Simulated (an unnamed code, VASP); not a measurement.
**Ca2Te2H5: VASP beside the unnamed code**

```
Ca Te H
1.0
     4.15330    0.00000    0.00000
     0.00000    4.15330    0.00000
     0.00000    0.00000    8.28668
Ca Te H
2 2 5
Direct
  0.00000 0.00000 0.00000
  0.00000 0.00000 0.50000
  0.50000 0.50000 0.25663
  0.50000 0.50000 0.74337
  0.50000 0.00000 0.22090
  0.50000 0.00000 0.77910
  0.50000 0.50000 0.50000
  0.00000 0.50000 0.22090
  0.00000 0.50000 0.77910
```

Change from the starting cell: species swapped into the K2Bi2O5 type (P4/mmm, No. 123).

Alike in both runs: task relaxation of cell and atoms; functional PBE; k mesh 4 × 4 × 2; occupations gaussian, width 0.1 eV; no spin polarisation.

```csv
,VASP,unnamed code
version,VASP 6.6.1,unnamed code
potentials or method,"VASP PAW PBE potentials, release 64 (Ca_sv, Te, H), cutoff 600 eV","scalar-relativistic, plane waves, PAW"
valence electrons in the cell,37,57
```

The unnamed code gave:

| Property | Result |
| --- | --- |
| gap on the k mesh at the Fermi level, each at its own relaxed structure (eV) | none |
| relaxed volume (Å³/atom) | 19.11 |
| relaxed cell length with the largest relative difference (Å) | 10.626 |

Q: What did VASP give for the same quantities?

A: gap on the k mesh at the Fermi level, each at its own relaxed structure (eV): none; relaxed volume (Å³/atom): 19.08; relaxed cell length with the largest relative difference (Å): 10.601.

A gap of «none» marks a metal or a gap that the smearing closes. VASP's potentials hold 37 valence electrons a cell and the unnamed code's 57, so a difference there can come from the potentials and not from the codes.

The k mesh is coarse, so the values compare programs but aren't converged. Spin-orbit coupling is off throughout. Noted on VASP's run: the volume moved by over 15 %.

Run times:

|  | VASP | unnamed code |
| --- | --- | --- |
| wall time | not given | 67 s |
| run on | 1 core | 1 thread |
| processor | AMD EPYC 7R43 (Zen 3) | Arm Neoverse V2 |
| launch command | `mpirun -np 1 vasp_std > vasp.out` | `dft run input.yaml --threads 1 --pin off --max-ram 2048MiB --backend cpu --events-out ev --progress --plain --runs-dir out` |

Each run was timed once on a shared host, so it is rough. The unnamed code's time covers its whole relaxation, of 15 steps. The unnamed code was a development build.
